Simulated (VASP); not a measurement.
ZrOs, 2 atoms in the cell. The structure is trigonal, space group R-3m (No. 166). The conventional cell has a = 4.638 Å, b = 4.638 Å, c = 5.595 Å, α = 90.00°, β = 90.00°, γ = 120.00°. Within 3.7 Å of Zr (site symmetry -3m) lie 8 Os at 2.80 to 2.84 Å and 6 Zr at 3.26 Å. Within 3.7 Å of Os (site symmetry -3m) lie 8 Zr at 2.80 to 2.84 Å and 6 Os at 3.26 Å.  This cell differs from its parent crystal: equal xy, yz and zx shear strains of -1 %.

```yaml
Program: VASP 6.6.1
Task: single point
Functional: LDA
Potentials_or_basis: VASP PAW LDA potentials, release 64 (Zr_sv, Os)
Cutoff: 520 eV
k_mesh: 13 × 13 × 13
Occupations: fermi-dirac, width 0.03 eV
Spin: no spin polarisation
Dipole_correction: no
Further_INCAR_settings: ALGO = Normal; EDIFF = 1e-06; NBANDS = 17
```

Potentials or basis: VASP PAW LDA potentials, release 64 (Zr_sv, Os).

Launch:

```console
$ cat potpaw_LDA.64/Zr_sv/POTCAR potpaw_LDA.64/Os/POTCAR > POTCAR
$ mpirun -np 1 vasp_std > vasp.out
```

Hardware: 1 thread of Intel Xeon 8481C (shared host).

Question: How long does it take, and how much memory?

Answer: Run time: 33 s on 1 thread of Intel Xeon 8481C, on a shared host, peak memory 0.25 GiB. Counts: scf iterations 12, k points 231.
